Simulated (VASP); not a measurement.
# AlCu3 (Fm-3m) in VASP: a series of runs, part 2 of 2

VASP 6.6.1.

## 3. Single point, r2SCAN

This run uses another cell than the first one, of 12.24 Å³/atom.

Input file POSCAR:

```
AlCu3
1.0
    0.0000000000      2.9039177566      2.9039177566
    2.9039177566      0.0000000000      2.9039177566
    2.9039177566      2.9039177566      0.0000000000
Al Cu
1 3
Direct
    0.0000000000      0.0000000000      0.0000000000
    0.5000000000      0.5000000000      0.5000000000
    0.2500000000      0.2500000000      0.2500000000
    0.7500000000      0.7500000000      0.7500000000
```

Input file INCAR.step1:

```
PREC = Accurate ; ENCUT = 520
ISMEAR = 0 ; SIGMA = 0.1
LREAL = False ; LASPH = True
NELM = 60 ; NBANDS = 26
GGA = PE ; ALGO = Normal
EDIFF = 1E-4 ; LWAVE = True
LCHARG = False
```

Input file INCAR.step2:

```
PREC = Accurate ; ENCUT = 520
EDIFF = 1E-6 ; ISMEAR = 0
SIGMA = 0.1 ; LREAL = False
LASPH = True ; NELM = 60
ALGO = Normal ; ISIF = 2
LWAVE = False ; LCHARG = False
METAGGA = R2SCAN ; LMIXTAU = True
NBANDS = 26 ; ISTART = 1
```

Input file KPOINTS:

```
Automatic mesh
0
Gamma
  12 12 12
```

Potentials or basis: VASP PAW PBE potentials, release 64 (Al, Cu).

Started as:

```bash
> cat potpaw_PBE.64/Al/POTCAR potpaw_PBE.64/Cu/POTCAR > POTCAR
> cp INCAR.step1 INCAR
> mpirun -np 1 vasp_std > vasp.out
> cp INCAR.step2 INCAR
> mpirun -np 1 vasp_std > vasp.out
```

OUTCAR:

```text
PREC = Accurate
   ENCUT = 520
   EDIFF = 1E-6
   ISMEAR = 0
   LREAL = False
   LASPH = True
   NELM = 60
   ISIF = 2
   METAGGA = R2SCAN
   ISTART = 1

 ion  position               nearest neighbor table
   1  0.000  0.000  0.000-   4 2.51   4 2.51   4 2.51   3 2.51   4 2.51   3 2.51   3 2.51   3 2.51
                             2 2.90   2 2.90   2 2.90   2 2.90   2 2.90   2 2.90
   2  0.500  0.500  0.500-   3 2.51   3 2.51   3 2.51   3 2.51   4 2.51   4 2.51   4 2.51   4 2.51
[... 900 lines left out ...]
  Direction    XX          YY          ZZ          XY          YZ          ZX
  --------------------------------------------------------------------------------------
  -------------------------------------------------------------------------------------
  Total       -0.5317160     -0.5317160     -0.5317160     -0.0000000     -0.0000000     -0.0000000
  in kB      -17.3943182    -17.3943182    -17.3943182     -0.0000000     -0.0000000     -0.0000000
  external PRESSURE =     -17.3943182 kB  Pullay stress =       0.0000000 kB

 VOLUME and BASIS-vectors are now :
 -----------------------------------------------------------------------------
  energy-cutoff  :      520.00
  volume of cell :       48.98
      direct lattice vectors                 reciprocal lattice vectors
     0.000000000  2.903917757  2.903917757    -0.172181185  0.172181185  0.172181185
     2.903917757  0.000000000  2.903917757     0.172181185 -0.172181185  0.172181185
     2.903917757  2.903917757  0.000000000     0.172181185  0.172181185 -0.172181185

 POSITION                                       TOTAL-FORCE (eV/Angst)
 -----------------------------------------------------------------------------------
      0.00000      0.00000      0.00000         0.000000     -0.000000     -0.000000
      2.90392      2.90392      2.90392         0.000000     -0.000000     -0.000000
      1.45196      1.45196      1.45196        -0.000000     -0.000000     -0.000000
      4.35588      4.35588      4.35588         0.000000      0.000000      0.000000
 -----------------------------------------------------------------------------------
    total drift:                               -0.000000     -0.000000      0.000000

  FREE ENERGIE OF THE ION-ELECTRON SYSTEM (eV)
  ---------------------------------------------------
  free  energy   TOTEN  =       -39.9537440507 eV

  energy  without entropy=      -39.9489770330  energy(sigma->0) =      -39.95136054
```

Run time: 3.9 min. Hardware: 1 thread of AMD EPYC 9R45 (Zen 5), shared host; peak memory 0.2 GiB.

Results:

```
Free energy            : -39.9537 eV
Pressure               : -1.7 GPa
Band gap on the k mesh : zero (bands 18 and 19 overlap by 6.06 eV)
```

Levels at points of the mesh, in eV from the Fermi level:
```
           k point  band 14  band 15  band 16  band 17  band 18  band 19  band 20  band 21  band 22  band 23
(0.00, 0.00, 0.00)    -2.67    -2.54    -2.54     3.90     3.90     3.90     4.28     4.28     4.28     5.78
(0.50, 0.00, 0.00)    -2.65    -2.49    -2.49    -2.20     2.81     2.81     3.00     3.00     3.99     5.93
(0.50, 0.50, 0.00)    -2.39    -2.39    -2.35    -2.21    -2.21    -2.16     2.12     2.52    11.40    11.40
```

Caveat: the PAW data sets were made with another functional, which shifts forces and pressure a little.

## 4. Single point, r2SCAN

This run uses another cell than the first one, of 10.13 Å³/atom.

Input file POSCAR:

```
AlCu3
1.0
    0.0000000000      2.7262217859      2.7262217859
    2.7262217859      0.0000000000      2.7262217859
    2.7262217859      2.7262217859      0.0000000000
Al Cu
1 3
Direct
    0.0000000000      0.0000000000      0.0000000000
    0.5000000000      0.5000000000      0.5000000000
    0.2500000000      0.2500000000      0.2500000000
    0.7500000000      0.7500000000      0.7500000000
```

Input file INCAR.step1:

```
PREC     = Accurate       # precision mode
ENCUT    = 520            # plane-wave cutoff, eV
ISMEAR   = 0              # smearing method
SIGMA    = 0.1            # smearing width, eV
LREAL    = False          # projectors in reciprocal space
LASPH    = True           # aspherical terms in the spheres
NELM     = 60             # most SCF steps
NBANDS   = 26             # bands
GGA      = PE             # functional
ALGO     = Normal         # electronic algorithm
EDIFF    = 1E-4           # SCF threshold, eV
LWAVE    = True           # write WAVECAR
LCHARG   = False          # write CHGCAR
```

Input file INCAR.step2:

```
PREC     = Accurate       # precision mode
ENCUT    = 520            # plane-wave cutoff, eV
EDIFF    = 1E-7           # SCF threshold, eV
ISMEAR   = 0              # smearing method
SIGMA    = 0.1            # smearing width, eV
LREAL    = False          # projectors in reciprocal space
LASPH    = True           # aspherical terms in the spheres
NELM     = 60             # most SCF steps
ALGO     = Normal         # electronic algorithm
ISIF     = 2              # what is computed and relaxed
LWAVE    = False          # write WAVECAR
LCHARG   = False          # write CHGCAR
METAGGA  = R2SCAN         # meta-GGA
LMIXTAU  = True         
NBANDS   = 26             # bands
ISTART   = 1
```

Input file KPOINTS:

```
regular mesh
0
Gamma
  14 14 14
```

Started as:

```bash
> cat potpaw_PBE.64/Al/POTCAR potpaw_PBE.64/Cu/POTCAR > POTCAR
> cp INCAR.step1 INCAR
> mpirun -np 1 vasp_std > vasp.out
> cp INCAR.step2 INCAR
> mpirun -np 1 vasp_std > vasp.out
```

It took 6 min on 1 thread of AMD EPYC 9R45 (Zen 5), shared host; peak memory 0.2 GiB.

It converged, with:

- Free energy: -39.1098 eV
- Pressure: 40.2 GPa
- Band gap on the k mesh: zero (bands 18 and 19 overlap by 6.55 eV)

Levels at points of the mesh, in eV from the Fermi level:
```tsv
k point	band 16	band 17	band 18	band 19	band 20	band 21
(0.00, 0.00, 0.00)	-3.06	4.08	4.08	4.08	4.95	4.95
(0.50, 0.00, 0.00)	-2.97	-2.59	2.84	2.84	3.50	3.50
(0.50, 0.50, 0.00)	-2.86	-2.86	-2.78	-2.47	2.61	3.38
```

Caveat: the cell stands under pressure; the PAW data sets were made with another functional, which shifts forces and pressure a little.

## 5. Single point, r2SCAN

Input file POSCAR:

```
AlCu3
1.0
    0.0000000000      2.8906715113      2.8906715113
    2.8906715113      0.0000000000      2.8906715113
    2.8906715113      2.8906715113      0.0000000000
Al Cu
1 3
Direct
    0.0000000000      0.0000000000      0.0000000000
    0.5000000000      0.5000000000      0.5000000000
    0.2500000000      0.2500000000      0.2500000000
    0.7500000000      0.7500000000      0.7500000000
```

Input file INCAR.step1:

```
PREC = Accurate
ENCUT = 520
ISMEAR = 0
SIGMA = 0.15
LREAL = F
LASPH = T
NELM = 100
NBANDS = 26
GGA = PE
ALGO = Normal
EDIFF = 1E-4
LWAVE = T
LCHARG = F
```

Input file INCAR.step2:

```
PREC = Accurate
ENCUT = 520
EDIFF = 1E-6
ISMEAR = 0
SIGMA = 0.15
LREAL = F
LASPH = T
NELM = 100
ALGO = Normal
ISIF = 2
LWAVE = F
LCHARG = T
METAGGA = R2SCAN
LMIXTAU = T
LELF = T
LVHAR = T
NBANDS = 26
ISTART = 1
```

Input file KPOINTS:

```
Automatic mesh
0
Gamma
  14 14 14
```

Started as:

```bash
> cat potpaw_PBE.64/Al/POTCAR potpaw_PBE.64/Cu/POTCAR > POTCAR
> cp INCAR.step1 INCAR
> mpirun -np 1 vasp_std > vasp.out
> cp INCAR.step2 INCAR
> mpirun -np 1 vasp_std > vasp.out
```

Wall time 9.4 min (1 thread of AMD EPYC 7R13 (Zen 3), shared host); peak memory 0.22 GiB.

It converged, with:

```yaml
Free_energy: -39.9550 eV
Pressure: 0.3 GPa
Band_gap_on_the_k_mesh: zero (bands 18 and 19 overlap by 6.09 eV)
```

Levels at points of the mesh, in eV from the Fermi level:
| k point | band 15 | band 16 | band 17 | band 18 | band 19 | band 20 | band 21 | band 22 |
| --- | --- | --- | --- | --- | --- | --- | --- | --- |
| (0.00, 0.00, 0.00) | -2.64 | -2.64 | 3.85 | 3.85 | 3.85 | 4.26 | 4.26 | 4.26 |
| (0.50, 0.00, 0.00) | -2.58 | -2.58 | -2.29 | 2.74 | 2.74 | 2.97 | 2.97 | 3.99 |
| (0.50, 0.50, 0.00) | -2.49 | -2.45 | -2.32 | -2.32 | -2.24 | 2.09 | 2.51 | 11.42 |

Caveat: the PAW data sets were made with another functional, which shifts forces and pressure a little.

## 6. Overview

```tsv
cell	k mesh	smearing	gap on the mesh (eV)	pressure (GPa)
a = 4.088 Å, angles 60.0°, 4 atoms	12 × 12 × 12	gaussian 0.1 eV	none	0.2
a = 4.107 Å, angles 60.0°, 4 atoms	12 × 12 × 12	gaussian 0.1 eV	none	-1.7
a = 3.855 Å, angles 60.0°, 4 atoms	14 × 14 × 14	gaussian 0.1 eV	none	40.2
a = 4.088 Å, angles 60.0°, 4 atoms	14 × 14 × 14	gaussian 0.15 eV	none	0.3
```

Alike in all rows: task single point; level r2SCAN; potentials or basis VASP PAW PBE potentials, release 64 (Al, Cu); no spin polarisation; cutoff (eV) 520.

Caveats: the PAW data sets were made with another functional, which shifts forces and pressure a little; the cell stands under pressure (at least some runs).

Total energies depend on the potentials used, so only differences within one code and one set of settings carry meaning.
